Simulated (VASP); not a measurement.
# H3C2N in VASP: further runs, part 2 of 2

VASP 6.6.1. Earlier steps stand in the parts before.

### 3 Single point, PBEsol

INCAR reads:

```
SYSTEM = H3C2N
  ALGO = Normal
  EDIFF = 1E-6
  ENCUT = 520
  GGA = PS
  GGA_COMPAT = .FALSE.
  ISIF = 2
  ISMEAR = -1
  LASPH = .TRUE.
  LCHARG = .FALSE.
  LREAL = Auto
  LWAVE = .FALSE.
  NBANDS = 72
  NELM = 120
  PREC = Accurate
  SIGMA = 0.02
```

KPOINTS reads:

```
k-points
0
G
  1 1 1
  0 0 0
```

POSCAR reads:

```
H3C2N
1.0
    8.0517480000      0.0000000000      0.0000000000
    0.0000000000      8.0517480000      0.0000000000
    0.0000000000      0.0000000000      8.0517480000
C N H
12 6 18
Direct
    0.2093831054      0.9359830934      0.6694819560
    0.2447418871      1.1004070172      0.7315430140
    0.4283169319      0.5623996181      0.8918808686
    0.3948335194      0.5727451977      0.7201541827
    0.6249077840      0.5284318387      0.3046419237
    0.5381315958      0.3923744260      0.2511380138
    0.2442823596      0.9538053104      0.2165119922
    0.1402304195      0.8486356006      0.1210420396
    0.9213030512      0.4409353099      0.8386874502
    0.8938307558      0.3114354796      0.9554074469
    0.8599995926      0.0021858608      0.4013041640
    0.7188376983     -0.0252988544      0.5028100730
    0.2729966214      1.2275843705      0.7958147721
    0.3407707246      0.5688578430      0.5883070359
    0.4522744626      0.2966809195      0.1889527591
    0.0416555511      0.7595741943      0.0610178063
    0.8688423930      0.1956842166      1.0376256187
    0.6050984209     -0.0514422458      0.5898594939
    0.3253703419      0.8758967618      0.6253548919
    0.1566119556      0.8584595544      0.7734221190
    0.1174154979      0.9492348742      0.5769678832
    0.5596300331      0.5986898745      0.9040645584
    0.3453908394      0.6476481877      0.9644986405
    0.4007949578      0.4332972170      0.9382062131
    0.6516721586      0.6080543008      0.1989878471
    0.5530972902      0.5963922368      0.4042103653
    0.7499489552      0.5003882387      0.3602944354
    0.3488062468      1.0178410949      0.1634303508
    0.1707579522      1.0749715466      0.2459590141
    0.2753439377      0.9054555607      0.3361133508
    0.9741983977      0.5459063051      0.9071943136
    1.0171580134      0.4023846747      0.7516256097
    0.8066447186      0.4721459241      0.7833578497
    0.9130936537     -0.1177880878      0.3707766314
    0.8161830201      0.0483870086      0.2735555062
    0.9538922480      0.0960288375      0.4383768593
```

Potentials or basis: VASP PAW PBE potentials, release 64 (C, N, H).

Started as:

```sh
$ cat potpaw_PBE.64/C/POTCAR potpaw_PBE.64/N/POTCAR potpaw_PBE.64/H/POTCAR > POTCAR
$ mpirun -np 1 vasp_gam > vasp.out
```

OUTCAR:

```text
SYSTEM = H3C2N
   EDIFF = 1E-6
   ENCUT = 520
   GGA = PS
   ISIF = 2
   ISMEAR = -1
   LASPH = .TRUE.
   LREAL = Auto
   NELM = 120
   PREC = Accurate

 ion  position               nearest neighbor table
   1  0.209  0.936  0.669-  21 1.06  19 1.11  20 1.13   2 1.44
   2  0.245  0.100  0.732-  13 1.17   1 1.44
   3  0.428  0.562  0.892-  22 1.10  23 1.12  24 1.13   4 1.41
   4  0.395  0.573  0.720-  14 1.15   3 1.41
   5  0.625  0.528  0.305-  25 1.09  27 1.12  26 1.13   6 1.37
   6  0.538  0.392  0.251-  15 1.15   5 1.37
   7  0.244  0.954  0.217-  30 1.07  28 1.08  29 1.17   8 1.42
   8  0.140  0.849  0.121-  16 1.17   7 1.42
   9  0.921  0.441  0.839-  33 1.06  32 1.09  31 1.10  10 1.42
  10  0.894  0.311  0.955-  17 1.16   9 1.42
  11  0.860  0.002  0.401-  34 1.08  36 1.11  35 1.15  12 1.42
  12  0.719  0.975  0.503-  18 1.17  11 1.42
  13  0.273  0.228  0.796-   2 1.17
  14  0.341  0.569  0.588-   4 1.15
  15  0.452  0.297  0.189-   6 1.15
  16  0.042  0.760  0.061-   8 1.17
  17  0.869  0.196  0.038-  10 1.16
  18  0.605  0.949  0.590-  12 1.17
[... 16 lines left out ...]
  35  0.816  0.048  0.274-  11 1.15
  36  0.954  0.096  0.438-  11 1.11

  LATTYP: Found a simple cubic cell.
 ALAT       =     8.0517480000

  Lattice vectors:

 A1 = (   8.0517480000,   0.0000000000,   0.0000000000)
 A2 = (   0.0000000000,   8.0517480000,   0.0000000000)
 A3 = (   0.0000000000,   0.0000000000,   8.0517480000)

Analysis of symmetry for initial positions (statically):
=====================================================================
 Subroutine PRICEL returns:
 Original cell was already a primitive cell.

 Routine SETGRP: Setting up the symmetry group for a
 simple cubic supercell.

 Subroutine GETGRP returns: Found  1 space group operations
 (whereof  1 operations were pure point group operations)
 out of a pool of 48 trial point group operations.

The static configuration has the point symmetry C_1 .

Analysis of symmetry for dynamics (positions and initial velocities):
=====================================================================
 Subroutine PRICEL returns:
 Original cell was already a primitive cell.

 Routine SETGRP: Setting up the symmetry group for a
 simple cubic supercell.

 Subroutine GETGRP returns: Found  1 space group operations
 (whereof  1 operations were pure point group operations)
 out of a pool of 48 trial point group operations.

The dynamic configuration has the point symmetry C_1 .

 Subroutine INISYM returns: Found  1 space group operations
 (whereof  1 operations are pure point group operations),
 and found     1 'primitive' translations

----------------------------------------------------------------------------------------

                                     Primitive cell

  volume of cell :     522.0000

  direct lattice vectors                    reciprocal lattice vectors
     8.051748000  0.000000000  0.000000000     0.124196634  0.000000000  0.000000000
     0.000000000  8.051748000  0.000000000     0.000000000  0.124196634  0.000000000
     0.000000000  0.000000000  8.051748000     0.000000000  0.000000000  0.124196634

  length of vectors
     8.051748000  8.051748000  8.051748000     0.124196634  0.124196634  0.124196634

  position of ions in fractional coordinates (direct lattice)
     0.209383105  0.935983093  0.669481956
     0.244741887  0.100407017  0.731543014
     0.428316932  0.562399618  0.891880869
     0.394833519  0.572745198  0.720154183
     0.624907784  0.528431839  0.304641924
     0.538131596  0.392374426  0.251138014
[... 28 lines left out ...]
     0.816183020  0.048387009  0.273555506
     0.953892248  0.096028838  0.438376859

  ion indices of the primitive-cell ions
   primitive index   ion index
                 1           1
                 2           2
                 3           3
                 4           4
                 5           5
                 6           6
[... 28 lines left out ...]
                35          35
                36          36

----------------------------------------------------------------------------------------

 KPOINTS: k-points

Automatic generation of k-mesh.
 Grid dimensions read from file:
 generate k-points for:    1    1    1

 Generating k-lattice:

  Cartesian coordinates                     Fractional coordinates (reciprocal lattice)
     0.124196634  0.000000000  0.000000000     1.000000000  0.000000000  0.000000000
     0.000000000  0.124196634  0.000000000     0.000000000  1.000000000  0.000000000
     0.000000000  0.000000000  0.124196634     0.000000000  0.000000000  1.000000000

  Length of vectors
     0.124196634  0.124196634  0.124196634

  Shift w.r.t. Gamma in fractional coordinates (k-lattice)
     0.000000000  0.000000000  0.000000000

 Subroutine IBZKPT returns following result:
 ===========================================

 Found      1 irreducible k-points:

 Following reciprocal coordinates:
            Coordinates               Weight
  0.000000  0.000000  0.000000      1.000000
   k-points           NKPTS =      1   k-points in BZ     NKDIM =      1   number of bands    NBANDS=     72
   number of dos      NEDOS =    301   number of ions     NIONS =     36
   total plane-waves  NPLWV = 216000
   dimension x,y,z NGX =    60 NGY =   60 NGZ =   60
   dimension x,y,z NGXF=   120 NGYF=  120 NGZF=  120
   ions per type =              12   6  18
   NGX,Y,Z   is equivalent  to a cutoff of  12.39, 12.39, 12.39 a.u.
   NGXF,Y,Z  is equivalent  to a cutoff of  24.78, 24.78, 24.78 a.u.
 SYSTEM =  H3C2N
   PREC   = accura    normal or accurate (medium, high low for compatibility)
   ISTART =      0    job   : 0-new  1-cont  2-samecut
   ICHARG =      2    charge: 1-file 2-atom 10-const
   ISPIN  =      1    spin polarized calculation?
   LNONCOLLINEAR =      F non collinear calculations
   LSORBIT =      F    spin-orbit coupling
   LASPH  =      T    aspherical Exc in radial PAW
   ENCUT  =  520.0 eV  38.22 Ry    6.18 a.u.  14.97 14.97 14.97*2*pi/ulx,y,z
   NELM   =    120;   NELMIN=  2; NELMDL= -5     # of ELM steps
   EDIFF  = 0.1E-05   stopping-criterion for ELM
   LREAL  =      T    real-space projection
   EDIFFG = 0.1E-04   stopping-criterion for IOM
   NSW    =      0    number of steps for IOM
   IBRION =     -1    ionic relax: 0-MD 1-quasi-New 2-CG
   NFREE  =      0    steps in history (QN), initial steepest desc. (CG)
   ISIF   =      2    stress and relaxation
   ISYM   =      2    0-nonsym 1-usesym 2-fastsym
   POTIM  = 0.5000    time-step for ionic-motion
   TEBEG  =    0.0;   TEEND  =   0.0 temperature during run
   PSTRESS=    0.0 pullay stress
   NELECT =      96.0000    total number of electrons
   NUPDOWN=      -1.0000    fix difference up-down
   EMIN   =  10.00;   EMAX   =-10.00  energy-range for DOS
   EFERMI =   0.00;   METHOD = LEGACY
   ISMEAR =    -1;   SIGMA  =   0.02  broadening in eV -4-tet -1-fermi 0-gaus
   EFERMI_NEDOS =   21; number of points for ismear=-14 and -15
   IALGO  =     38    algorithm
   IMIX   =      4    mixing-type and parameters
     AMIX     =   0.40;   BMIX     =  1.00
     AMIX_MAG =   1.60;   BMIX_MAG =  1.00
  volume/ion in A,a.u.               =      14.50        97.85
  Fermi-wavevector in a.u.,A,eV,Ry     =   0.930983  1.759303 11.792568  0.866729
  Thomas-Fermi vector in A             =   2.057429
   LORBIT       =      0    0 simple, 1 ext, 2 COOP (PROOUT), +10 PAW based schemes
   GGA     = PS    functional components
   LHFCALC =     F    Hartree Fock is set to
   AEXX    =    0.0000 exact exchange contribution
   IVDW    =     0    specifies the selected vdW correction
   LEPSILON=     F    determine dielectric tensor
   LRPA    =     F    only Hartree local field effects (RPA)
 non-spin polarized calculation
  energy-cutoff  :      520.00
  volume of cell :      522.00
 maximum number of plane-waves:      6999
 NGX is ok and might be reduce to    60

 number of electron      95.9999998 magnetization

 Free energy of the ion-electron system (eV)
  ---------------------------------------------------
  ext. energy  EPLUGINS =         0.00000000
  ---------------------------------------------------
  free energy    TOTEN  =      -223.66483586 eV

  energy without entropy =     -223.66483586  energy(sigma->0) =     -223.66483586

 E-fermi :  -3.9083     XC(G=0):  -6.1706

 val. band max:       -4.4608811864   @ k =   0.0000   0.0000   0.0000
 cond. band min:       1.5374828422   @ k =   0.0000   0.0000   0.0000
 fundamental gap:      5.9983640286
 Fermi energy:        -3.9082548767

 k-point     1 :       0.0000    0.0000    0.0000
  band No.  band energies     occupation
      1     -19.8354      2.00000
      2     -19.6263      2.00000
      3     -19.5666      2.00000
      4     -19.5173      2.00000
      5     -19.3847      2.00000
      6     -19.2616      2.00000
[... 52 lines left out ...]
     59       2.9087      0.00000
     60       3.0064      0.00000
 [bands above 60 left out]

------------------------ aborting loop because EDIFF is reached ----------------------------------------

  FORCE on cell =-STRESS in cart. coord.  units (eV):
  Direction    XX          YY          ZZ          XY          YZ          ZX
  --------------------------------------------------------------------------------------
  -------------------------------------------------------------------------------------
  Total        3.4255220      3.9846596      7.8370918      1.5638901      0.5038229      4.2055681
  in kB       10.5139721     12.2301359     24.0544257      4.8000560      1.5463862     12.9081716
  external PRESSURE =      15.5995112 kB  Pullay stress =       0.0000000 kB

 VOLUME and BASIS-vectors are now :
 -----------------------------------------------------------------------------
  energy-cutoff  :      520.00
  volume of cell :      522.00
      direct lattice vectors                 reciprocal lattice vectors
     8.051748000  0.000000000  0.000000000     0.124196634  0.000000000  0.000000000
     0.000000000  8.051748000  0.000000000     0.000000000  0.124196634  0.000000000
     0.000000000  0.000000000  8.051748000     0.000000000  0.000000000  0.124196634

 POSITION                                       TOTAL-FORCE (eV/Angst)
 -----------------------------------------------------------------------------------
      1.68590      7.53630      5.39050         0.886853     -0.200030      1.597005
      1.97060      0.80845      5.89020         0.297028      0.335659      0.809469
      3.44870      4.52830      7.18120         0.227034      0.043515      1.039145
      3.17910      4.61160      5.79850        -0.660073     -0.368465      1.269580
      5.03160      4.25480      2.45290         1.994336      2.126419      2.202962
      4.33290      3.15930      2.02210        -0.611936     -0.756352     -0.397759
[... 28 lines left out ...]
      6.57170      0.38960      2.20260         0.274406     -0.168757      0.840653
      7.68050      0.77320      3.52970        -0.380581     -0.343134      0.393962
 -----------------------------------------------------------------------------------
    total drift:                               -0.010962      0.009265      0.022314

  FREE ENERGIE OF THE ION-ELECTRON SYSTEM (eV)
  ---------------------------------------------------
  free  energy   TOTEN  =      -223.6648358552 eV

  energy  without entropy=     -223.6648358552  energy(sigma->0) =     -223.66483586
```

Wall time 86 s (1 thread of Intel Xeon 8481C, shared host); peak memory 0.47 GiB.

What came out:

```
Free energy            : -223.6648 eV
Pressure               : 1.6 GPa
Largest force          : 3.654 eV/Å
Band gap on the k mesh : 6.00 eV
```

Forces on the atoms (eV/Å):
```
C    0.887 -0.200  1.597
C    0.297  0.336  0.809
C    0.227  0.044  1.039
C   -0.660 -0.368  1.270
C    1.994  2.126  2.203
C   -0.612 -0.756 -0.398
C   -1.492  2.656  0.394
C   -0.725 -0.776 -0.230
C    1.262  0.033  0.945
C   -0.076 -0.764 -0.123
C   -0.315  0.833 -2.162
C   -0.929  0.108  1.383
N   -0.232 -0.570 -0.447
N   -0.415  0.198 -2.313
N   -0.965 -1.628 -0.487
N    0.719  0.496  0.089
N   -0.033 -0.222  0.595
N    0.586  0.054 -0.602
H   -0.297  0.222 -0.088
H    0.194  0.393 -0.478
H   -0.965 -0.253 -1.255
H    0.034 -0.072  0.633
H    0.447 -0.172 -0.387
H    0.374  0.509 -0.371
H   -0.002  0.504 -0.322
H    0.247 -0.257 -0.623
H   -0.572 -0.127 -0.244
H    0.927 -0.190 -0.856
H    0.340 -1.279 -0.320
H    0.376 -0.773  0.846
H   -0.087  0.526  0.039
H    0.182 -0.198 -0.502
H   -1.225  0.538 -0.910
H    0.614 -0.457  0.040
H    0.274 -0.169  0.841
H   -0.381 -0.343  0.394
```

Stress tensor (GPa, compression positive):
```
1.05 0.48 1.29
0.48 1.22 0.15
1.29 0.15 2.41
```

Caveat: the k points lie up to 0.78 Å⁻¹ apart; the PAW data sets were made with another functional, which shifts forces and pressure a little.
